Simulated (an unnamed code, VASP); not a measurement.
One calculation of In, two programs

Contents of INCAR:

```
SYSTEM = In
PREC = Accurate
ENCUT = 600
EDIFF = 1E-6
ISMEAR = -1
SIGMA = 0.1
LREAL = .FALSE.
LASPH = .TRUE.
NELM = 60
ALGO = Normal
ISIF = 3
LWAVE = .FALSE.
LCHARG = .FALSE.
IBRION = 2
NSW = 80
EDIFFG = -0.01
```

KPOINTS

```
Automatic mesh
0
G
  12 12 12
  0 0 0
```

Contents of POSCAR:

```
In
1.0
    0.0000000000      2.3556547913      2.3556547913
    2.3556547913      0.0000000000      2.3556547913
    2.3556547913      2.3556547913      0.0000000000
In
1
Direct
    0.0000000000      0.0000000000      0.0000000000
```

Input for the unnamed code:

```yaml
crystal:
  lattice:
    - [0.0, 2.3556547913, 2.3556547913]
    - [2.3556547913, 0.0, 2.3556547913]
    - [2.3556547913, 2.3556547913, 0.0]
  atoms:
    - { symbol: In, position: [0.0, 0.0, 0.0] }
hamiltonian:
  xc: lda
  pseudopotentials:
    kind: paw
    paw:
      In: "pseudopotentials/In.paw"
basis:
  ecutwfc: 420
  fft_grid_basis: typed
kpoints:
  mp_grid: { grid: [12, 12, 12], shift: [0, 0, 0] }
magnetization:
  spin_polarized: false
scf:
  occupations: { method: fermi_dirac, width: 0.1 }
relax:
  max_steps: 60
  f_tol: 0.01
  cell: {}
```

Alike in both runs: task relaxation of cell and atoms; functional LDA; k mesh 12 × 12 × 12; occupations fermi-dirac, width 0.1 eV; no spin polarisation.

|  | VASP | unnamed code |
| --- | --- | --- |
| version | VASP 6.6.1 | unnamed code |
| potentials or method | VASP PAW LDA potentials, release 64 (In_d), cutoff 600 eV | plane waves (420 eV) with PAW, scalar-relativistic |
| valence electrons in the cell | 13 | 13 |

|  | VASP | unnamed code | unnamed code less VASP |
| --- | --- | --- | --- |
| relaxed volume (Å³/atom) | 24.65 | 24.57 | -0.083 |
| relaxed cell length with the largest relative difference (Å) | 3.267 | 3.263 | -0.0037 |

LDA's correlation is that of Perdew and Zunger in VASP and of Perdew and Wang (1992) in the unnamed code.
